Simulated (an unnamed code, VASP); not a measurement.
**One calculation of Te, two programs**

Contents of INCAR:

```
SYSTEM = Te
PREC = Accurate
ENCUT = 520
EDIFF = 1E-6
ISMEAR = -1
SIGMA = 0.05
LREAL = .False.
LASPH = .True.
NELM = 80
ALGO = Normal
ISIF = 2
LWAVE = .False.
LCHARG = .False.
GGA = PE
NBANDS = 16
```

The input KPOINTS:

```
regular mesh
0
Gamma
  8 8 8
  0 0 0
```

The input POSCAR:

```
Te
1.0
    4.2459560000     -2.3923705000     -0.0093145000
    4.2222440000      2.3500295000     -0.0330265000
   -0.1502367500     -0.0191345000      3.9580022500
Te
3
Direct
    0.6760000000      0.6760000000      0.6750000000
    0.3240000000      0.3240000000      0.3250000000
    0.0000000000      0.0000000000      0.0000000000
```

Input for the unnamed code:

```yaml
crystal:
  lattice:
    - [4.245956, -2.3923705, -0.0093145]
    - [4.222244, 2.3500295, -0.0330265]
    - [-0.15023675, -0.0191345, 3.95800225]
  atoms:
    - { symbol: Te, position: [0.676, 0.676, 0.675] }
    - { symbol: Te, position: [0.324, 0.324, 0.325] }
    - { symbol: Te, position: [0.0, 0.0, 0.0] }
kpoints:
  mp_grid: { grid: [8, 8, 8] }
  band_path:
    path:
      - [0.0, 0.0, 0.0]
      - [-0.5, 0.0, 0.0]
      - [0.0, 0.0, -0.5]
      - [0.0, 0.0, 0.0]
      - [-0.5, -0.5, 0.0]
      - [0.0, -0.5, 0.5]
      - [0.0, 0.0, 0.0]
      - [-0.5, -0.5, 0.5]
      - [0.0, -0.5, 0.0]
    npoints: 5
scf:
  occupations: { method: fermi_dirac, width: 0.05 }
hamiltonian:
  xc: pbe
  pseudopotentials: { kind: all_electron, lapw: { basis_error: 0.001 } }
output:
  forces: true
  stress: true
  eigenvalues: true
```

Change from the starting cell: equal xy, yz and zx shear strains of -1 %.

Alike in both runs: task single point; functional PBE; k mesh 8 × 8 × 8; occupations fermi-dirac, width 0.05 eV; no spin polarisation.

|  | VASP | unnamed code |
| --- | --- | --- |
| version | VASP 6.6.1 | unnamed code |
| potentials or method | VASP PAW PBE potentials, release 64 (Te), cutoff 520 eV | all-electron LAPW, scalar-relativistic |

The unnamed code gave:

- pressure (GPa): 9.4
- traceless stress, the component that is largest in VASP (GPa): 1.49
- rms of the force components (eV/Å): 0.246

**Question.** What did VASP give for the same quantities?

**Answer.** Pressure (GPa): 9.4; traceless stress, the component that is largest in VASP (GPa): 1.49; rms of the force components (eV/Å): 0.248.

Atom by atom the forces differ by 0.002 eV/Å (rms over components). The unnamed code ran all-electron here, and VASP with PAW potentials.

Spin-orbit coupling is off throughout.

Cost of the runs:

|  | unnamed code | VASP |
| --- | --- | --- |
| wall time | 169 s | not given |
| run on | 1 thread | 1 core |
| processor | Arm Neoverse V1 | Intel Xeon 6975P-C (Granite Rapids) |
| launch command | `dft run input.yaml --threads 1 --pin off --max-ram 4096MiB --backend cpu --events-out ev --progress --plain --runs-dir out` | `mpirun -np 1 vasp_std > vasp.out` |

Each run was timed once on a shared host, so it is rough. A run may also have computed things that aren't shown. The unnamed code was a development build.
